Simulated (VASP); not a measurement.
Here is a VASP 6.6.1 calculation.

Contents of POSCAR:

```
C
1.0
    0.0000000000      2.1267565393      3.5617636578
    1.2647588404      0.0000000000      3.5617636578
    1.2647588404      2.1267565393      0.0000000000
C
2
Direct
    0.1667039277      0.8332960723      0.1667039277
    0.8332960723      0.1667039277      0.8332960723
```

INCAR.step1

```
PREC = Accurate ; ENCUT = 520
ISMEAR = 0 ; SIGMA = 0.05
LREAL = False ; LASPH = True
NELM = 60 ; NBANDS = 11
GGA = PE ; ALGO = Normal
EDIFF = 1E-4 ; LWAVE = True
LCHARG = False
```

File INCAR.step2:

```
PREC = Accurate ; ENCUT = 520
EDIFF = 1E-7 ; ISMEAR = 0
SIGMA = 0.05 ; LREAL = False
LASPH = True ; NELM = 60
ALGO = Normal ; ISIF = 2
LWAVE = False ; LCHARG = True
METAGGA = R2SCAN ; LMIXTAU = True
LELF = True ; LVHAR = True
NBANDS = 11 ; ISTART = 1
```

KPOINTS

```
Automatic mesh
0
Gamma
  14 14 14
```

Potentials or basis: VASP PAW PBE potentials, release 64 (C).

Command:

```console
$ cat potpaw_PBE.64/C/POTCAR > POTCAR
$ cp INCAR.step1 INCAR
$ mpirun -np 1 vasp_std > vasp.out
$ cp INCAR.step2 INCAR
$ mpirun -np 1 vasp_std > vasp.out
```

Task: Predict the pressure.

Result: -10.4 GPa.

Task: Predict the largest force.

Result: 0.281 eV/Å.

Forces in eV/Å, atoms in the order of the input:
```
C    0.000  0.281  0.000
C    0.000 -0.281  0.000
```

Caveat: the cell differs from its parent crystal (strain +0.0300 x Voigt [1, 0, 0, 0, 0, 0]); the stress differs along the axes, from -28 to 0 GPa; the PAW data sets were made with another functional, which shifts forces and pressure a little.

Time and hardware: the r2SCAN single point behind this (2 atoms in its input) needed 3.8 min of wall time on one MPI rank of Intel Xeon Platinum 8488C (Sapphire Rapids). The host was shared with other jobs.
